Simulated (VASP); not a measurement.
# C (Cmme) in VASP: single point with r2SCAN

Aim: the single point of C with r2SCAN.

Program: VASP 6.6.1. These are calculated values, not measurements. Logs are shortened: lines on timing, memory, paths and dates and some standing lists are left out, and cuts for length are marked.

### Step 1. The cell of the first run

Symmetry: Cmme, No. 67, orthorhombic system. Conventional cell: a = 2.456 Å, b = 4.254 Å, c = 7.173 Å, α = 90.00°, β = 90.00°, γ = 90.00°. C (site symmetry m) has 3 C at 1.42 Å within 1.9 Å.

### Step 2. Single point, r2SCAN

Contents of POSCAR:

```
C
1.0
    1.2280479700     -2.1270618200      0.0000000000
    1.2280479700      2.1270618200      0.0000000000
    0.0000000000      0.0000000000      7.1732677600
C
4
Direct
    0.0833794600      0.9166205400      0.7531376000
    0.5833794600      0.4166205400      0.2468624000
    0.9166205400      0.0833794600      0.2468624000
    0.4166205400      0.5833794600      0.7531376000
```

Contents of INCAR.step1:

```
PREC = Accurate
ENCUT = 660
ISMEAR = -1
SIGMA = 0.1
LREAL = False
LASPH = True
NELM = 120
NBANDS = 16
GGA = PE
ALGO = Normal
EDIFF = 1E-5
LWAVE = True
LCHARG = False
GGA_COMPAT = False
```

Contents of INCAR.step2:

```
PREC = Accurate
ENCUT = 660
EDIFF = 1E-6
ISMEAR = -1
SIGMA = 0.1
LREAL = False
LASPH = True
NELM = 120
ALGO = Normal
ISIF = 2
LWAVE = False
LCHARG = True
METAGGA = R2SCAN
LMIXTAU = True
LELF = True
LVHAR = True
NBANDS = 16
ISTART = 1
GGA_COMPAT = False
```

Contents of KPOINTS:

```
Automatic mesh
0
Gamma
  11 11 4
```

Potentials or basis: VASP PAW PBE potentials, release 64 (C).

Launch:

```sh
cat potpaw_PBE.64/C/POTCAR > POTCAR
cp INCAR.step1 INCAR
mpirun -np 1 vasp_std > vasp.out
cp INCAR.step2 INCAR
mpirun -np 1 vasp_std > vasp.out
```

OUTCAR:

```text
PREC = Accurate
   ENCUT = 660
   EDIFF = 1E-6
   ISMEAR = -1
   LREAL = False
   LASPH = True
   NELM = 120
   ISIF = 2
   METAGGA = R2SCAN
   ISTART = 1

 ion  position               nearest neighbor table
   1  0.083  0.917  0.753-   4 1.42   4 1.42   4 1.42
   2  0.583  0.417  0.247-   3 1.42   3 1.42   3 1.42
   3  0.917  0.083  0.247-   2 1.42   2 1.42   2 1.42
   4  0.417  0.583  0.753-   1 1.42   1 1.42   1 1.42

  LATTYP: Found a hexagonal cell.
 ALAT       =     2.4561135566
 C/A-ratio  =     2.9205765918

  Lattice vectors:

 A1 = (   1.2280479700,  -2.1270618200,   0.0000000000)
 A2 = (   1.2280479700,   2.1270618200,   0.0000000000)
 A3 = (   0.0000000000,   0.0000000000,   7.1732677600)

Analysis of symmetry for initial positions (statically):
=====================================================================
 Subroutine PRICEL returns:
 Original cell was already a primitive cell.

 Routine SETGRP: Setting up the symmetry group for a
 hexagonal supercell.

 Subroutine GETGRP returns: Found  8 space group operations
 (whereof  4 operations were pure point group operations)
 out of a pool of 24 trial point group operations.

The static configuration has the point symmetry C_2h.
 The point group associated with its full space group is D_2h.

Analysis of symmetry for dynamics (positions and initial velocities):
=====================================================================
 Subroutine PRICEL returns:
 Original cell was already a primitive cell.

 Routine SETGRP: Setting up the symmetry group for a
 hexagonal supercell.

 Subroutine GETGRP returns: Found  8 space group operations
 (whereof  4 operations were pure point group operations)
 out of a pool of 24 trial point group operations.

The dynamic configuration has the point symmetry C_2h.
 The point group associated with its full space group is D_2h.

 Subroutine INISYM returns: Found  8 space group operations
 (whereof  4 operations are pure point group operations),
 and found     1 'primitive' translations

----------------------------------------------------------------------------------------

                                     Primitive cell

  volume of cell :      37.4751

  direct lattice vectors                    reciprocal lattice vectors
     1.228047970 -2.127061820  0.000000000     0.407150219 -0.235066041  0.000000000
     1.228047970  2.127061820  0.000000000     0.407150219  0.235066041  0.000000000
     0.000000000  0.000000000  7.173267760     0.000000000  0.000000000  0.139406479

  length of vectors
     2.456113557  2.456113557  7.173267760     0.470135453  0.470135453  0.139406479

  position of ions in fractional coordinates (direct lattice)
     0.083379460  0.916620540  0.753137600
     0.583379460  0.416620540  0.246862400
     0.916620540  0.083379460  0.246862400
     0.416620540  0.583379460  0.753137600

  ion indices of the primitive-cell ions
   primitive index   ion index
                 1           1
                 2           2
                 3           3
                 4           4

----------------------------------------------------------------------------------------

 KPOINTS: Automatic mesh

Automatic generation of k-mesh.
 Grid dimensions read from file:
 generate k-points for:   11   11    4

 Generating k-lattice:

  Cartesian coordinates                     Fractional coordinates (reciprocal lattice)
     0.037013656 -0.021369640  0.000000000     0.090909091 -0.000000000  0.000000000
     0.037013656  0.021369640  0.000000000    -0.000000000  0.090909091  0.000000000
     0.000000000  0.000000000  0.034851620     0.000000000  0.000000000  0.250000000

  Length of vectors
     0.042739587  0.042739587  0.034851620

  Shift w.r.t. Gamma in fractional coordinates (k-lattice)
     0.000000000  0.000000000  0.000000000

 Subroutine IBZKPT returns following result:
 ===========================================

 Found    108 irreducible k-points:

 Following reciprocal coordinates:
            Coordinates               Weight
  0.000000  0.000000  0.000000      1.000000
  0.090909  0.000000  0.000000      4.000000
 -0.090909  0.090909  0.000000      2.000000
  0.181818  0.000000  0.000000      4.000000
 -0.181818  0.181818  0.000000      2.000000
  0.272727  0.000000  0.000000      4.000000
[... 16 lines left out ...]
  0.454545  0.090909  0.000000      4.000000
  0.454545  0.454545  0.000000      2.000000
 [... further k-points ...]
   k-points           NKPTS =    108   k-points in BZ     NKDIM =    108   number of bands    NBANDS=     16
   number of dos      NEDOS =    301   number of ions     NIONS =      4
   total plane-waves  NPLWV =  34560
   dimension x,y,z NGX =    24 NGY =   24 NGZ =   60
   dimension x,y,z NGXF=    48 NGYF=   48 NGZF=  120
   ions per type =               4
   NGX,Y,Z   is equivalent  to a cutoff of  16.24, 16.24, 13.91 a.u.
   NGXF,Y,Z  is equivalent  to a cutoff of  32.49, 32.49, 27.81 a.u.
 SYSTEM =  unknown system
   PREC   = accura    normal or accurate (medium, high low for compatibility)
   ISTART =      1    job   : 0-new  1-cont  2-samecut
   ICHARG =      0    charge: 1-file 2-atom 10-const
   ISPIN  =      1    spin polarized calculation?
   LNONCOLLINEAR =      F non collinear calculations
   LSORBIT =      F    spin-orbit coupling
   LASPH  =      T    aspherical Exc in radial PAW
   ENCUT  =  660.0 eV  48.51 Ry    6.96 a.u.   5.14  5.14 15.03*2*pi/ulx,y,z
   NELM   =    120;   NELMIN=  2; NELMDL=  0     # of ELM steps
   EDIFF  = 0.1E-05   stopping-criterion for ELM
   LREAL  =      F    real-space projection
   EDIFFG = 0.1E-04   stopping-criterion for IOM
   NSW    =      0    number of steps for IOM
   IBRION =     -1    ionic relax: 0-MD 1-quasi-New 2-CG
   NFREE  =      0    steps in history (QN), initial steepest desc. (CG)
   ISIF   =      2    stress and relaxation
   ISYM   =      2    0-nonsym 1-usesym 2-fastsym
   POTIM  = 0.5000    time-step for ionic-motion
   TEBEG  =    0.0;   TEEND  =   0.0 temperature during run
   PSTRESS=    0.0 pullay stress
   NELECT =      16.0000    total number of electrons
   NUPDOWN=      -1.0000    fix difference up-down
   EMIN   =  10.00;   EMAX   =-10.00  energy-range for DOS
   EFERMI =   0.00;   METHOD = LEGACY
   ISMEAR =    -1;   SIGMA  =   0.10  broadening in eV -4-tet -1-fermi 0-gaus
   EFERMI_NEDOS =   21; number of points for ismear=-14 and -15
   IALGO  =     38    algorithm
   IMIX   =      4    mixing-type and parameters
     AMIX     =   0.40;   BMIX     =  1.00
     AMIX_MAG =   1.60;   BMIX_MAG =  1.00
  volume/ion in A,a.u.               =       9.37        63.22
  Fermi-wavevector in a.u.,A,eV,Ry     =   1.232728  2.329519 20.675669  1.519619
  Thomas-Fermi vector in A             =   2.367487
   LORBIT       =      0    0 simple, 1 ext, 2 COOP (PROOUT), +10 PAW based schemes
   METAGGA = R2SCAN    functional components
   LHFCALC =     F    Hartree Fock is set to
   AEXX    =    0.0000 exact exchange contribution
   IVDW    =     0    specifies the selected vdW correction
   LEPSILON=     F    determine dielectric tensor
   LRPA    =     F    only Hartree local field effects (RPA)
 non-spin polarized calculation
  energy-cutoff  :      660.00
  volume of cell :       37.48
 maximum number of plane-waves:      1457
 NGX is ok and might be reduce to    24

 number of electron      16.0000000 magnetization

 Free energy of the ion-electron system (eV)
  ---------------------------------------------------
  ext. energy  EPLUGINS =         0.00000000
  ---------------------------------------------------
  free energy    TOTEN  =       -39.77708252 eV

  energy without entropy =      -39.77678009  energy(sigma->0) =      -39.77693131

 E-fermi :   4.2030     XC(G=0): -10.6630

 val. band max:        3.8059044824   @ k =   0.3636   0.3636   0.0000
 cond. band min:       4.7892382882   @ k =   0.3636   0.2727   0.0000
 fundamental gap:      0.9833338058
 Fermi energy:         4.2029705535

 k-point     1 :       0.0000    0.0000    0.0000
  band No.  band energies     occupation
      1     -16.8106      2.00000
      2     -16.6368      2.00000
      3      -4.6804      2.00000
      4      -3.2586      2.00000
      5       0.8939      2.00000
      6       0.8999      2.00000
[... 8 lines left out ...]
     15      16.5886      0.00000
     16      16.6789      0.00000

 k-point     2 :       0.0909    0.0000    0.0000
  band No.  band energies     occupation
      1     -16.6019      2.00000
      2     -16.4303      2.00000
      3      -4.4281      2.00000
      4      -3.0172      2.00000
      5       0.0656      2.00000
      6       0.0865      2.00000
[... 8 lines left out ...]
     15      15.8018      0.00000
     16      15.9633      0.00000

 k-point     3 :      -0.0909    0.0909    0.0000
  band No.  band energies     occupation
      1     -16.6020      2.00000
      2     -16.4302      2.00000
      3      -4.4283      2.00000
      4      -3.0167      2.00000
      5       0.0593      2.00000
      6       0.0748      2.00000
[... 8 lines left out ...]
     15      15.8723      0.00000
     16      15.8919      0.00000

 k-point     4 :       0.1818    0.0000    0.0000
  band No.  band energies     occupation
      1     -15.9789      2.00000
      2     -15.8136      2.00000
      3      -3.6779      2.00000
      4      -2.3029      2.00000
      5      -1.9718      2.00000
      6      -1.9315      2.00000
[... 8 lines left out ...]
     15      16.0275      0.00000
     16      16.0278      0.00000
[... 324 lines left out ...]
 k-point    22 :      -0.4545    0.3636    0.0000
  band No.  band energies     occupation
      1     -12.5657      2.00000
      2     -12.4316      2.00000
      3      -8.1548      2.00000
      4      -8.0670      2.00000
      5      -3.1762      2.00000
      6      -3.1385      2.00000
[... 8 lines left out ...]
     15      18.1489      0.00000
     16      20.8302      0.00000

 k-point    23 :       0.4545    0.0909    0.0000
  band No.  band energies     occupation
      1     -11.0666      2.00000
      2     -11.0665      2.00000
      3      -9.8364      2.00000
      4      -9.8343      2.00000
      5      -3.3880      2.00000
      6      -3.3579      2.00000
[... 8 lines left out ...]
     15      17.9234      0.00000
     16      18.5034      0.00000

 k-point    24 :       0.4545    0.4545    0.0000
  band No.  band energies     occupation
      1     -11.1232      2.00000
      2     -10.9967      2.00000
      3      -9.8945      2.00000
      4      -9.7967      2.00000
      5      -3.3876      2.00000
      6      -3.3487      2.00000
[... 8 lines left out ...]
     15      17.5098      0.00000
     16      20.4270      0.00000

 [... further k-points ...]
[... 5 lines left out ...]
  --------------------------------------------------------------------------------------
  -------------------------------------------------------------------------------------
  Total        0.0254799      0.0543382     -0.1423571      0.0000000      0.0000000      0.0000000
  in kB        1.0893469      2.3231278     -6.0862135      0.0000000      0.0000000      0.0000000
  external PRESSURE =      -0.8912463 kB  Pullay stress =       0.0000000 kB

 VOLUME and BASIS-vectors are now :
 -----------------------------------------------------------------------------
  energy-cutoff  :      660.00
  volume of cell :       37.48
      direct lattice vectors                 reciprocal lattice vectors
     1.228047970 -2.127061820  0.000000000     0.407150219 -0.235066041  0.000000000
     1.228047970  2.127061820  0.000000000     0.407150219  0.235066041  0.000000000
     0.000000000  0.000000000  7.173267760     0.000000000  0.000000000  0.139406479

 POSITION                                       TOTAL-FORCE (eV/Angst)
 -----------------------------------------------------------------------------------
      1.22805      1.77236      5.40246         0.000000      0.040531     -0.007303
      1.22805     -0.35471      1.77081         0.000000      0.040531      0.007303
      1.22805     -1.77236      1.77081         0.000000     -0.040531      0.007303
      1.22805      0.35471      5.40246         0.000000     -0.040531     -0.007303
 -----------------------------------------------------------------------------------
    total drift:                                0.000000     -0.000000      0.000000

  FREE ENERGIE OF THE ION-ELECTRON SYSTEM (eV)
  ---------------------------------------------------
  free  energy   TOTEN  =       -39.7770825231 eV

  energy  without entropy=      -39.7767800910  energy(sigma->0) =      -39.77693131
```

Wall time 4.9 min (1 thread of AMD EPYC 7R13 (Zen 3), shared host); peak memory 0.18 GiB.

Results:

| Quantity | Value |
| --- | --- |
| Free energy | -39.7771 eV |
| Pressure | -0.1 GPa |
| Largest force | 0.041 eV/Å |

Forces in eV/Å, atoms in the order of the input:
```
C    0.000  0.041 -0.007
C    0.000  0.041  0.007
C    0.000 -0.041  0.007
C    0.000 -0.041 -0.007
```

Caveat: the PAW data sets were made with another functional, which shifts forces and pressure a little.
